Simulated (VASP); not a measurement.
Set up this calculation in VASP 6.6.1, as the native input.

| Property | Result |
| --- | --- |
| Task | single point |
| Functional | LDA |
| Potentials or basis | VASP PAW LDA potentials, release 64 (Cs_sv) |
| Cutoff | 500 eV |
| k mesh | 8 × 8 × 8 |
| Occupations | fermi-dirac, width 0.1 eV |
| Spin | no spin polarisation |
| Dipole correction | no |
| Further INCAR settings | ALGO = Normal; EDIFF = 1e-06; NBANDS = 10 |

The structure of Cs lies in POSCAR:

```
Cs
1.0
    4.3604533378      0.0000000000      0.0000000000
    0.0000000000      4.3604533378      0.0000000000
    0.0000000000      0.0000000000      4.3604533378
Cs
1
Direct
    0.0000000000      0.0000000000      0.0000000000
```

This isn't the form of Cs at room conditions, which is bcc.

The input as run:

INCAR

```
  PREC = Accurate
  ENCUT = 500
  EDIFF = 1E-6
  ISMEAR = -1
  SIGMA = 0.1
  LREAL = False
  LASPH = True
  NELM = 120
  ALGO = Normal
  ISIF = 2
  LWAVE = False
  LCHARG = True
  LELF = True
  LVHAR = True
  NBANDS = 10
  GGA_COMPAT = False
```

KPOINTS

```
regular mesh
0
Gamma
  8 8 8
```

Potentials or basis: VASP PAW LDA potentials, release 64 (Cs_sv).

Run with:

```bash
$ cat potpaw_LDA.64/Cs_sv/POTCAR > POTCAR
$ mpirun -np 1 vasp_std > vasp.out
```

It gave:

| Item | Value |
| --- | --- |
| Pressure | 0.5 GPa |
| Band gap on the k mesh | zero (an odd number of electrons rules out a gap without spin polarisation) |

Caveat: spin-orbit coupling is left out, which moves the levels of the heavy elements.

It took 9.8 s on 1 thread of Intel Xeon 8481C, with other jobs on the host, peak memory 0.16 GiB.
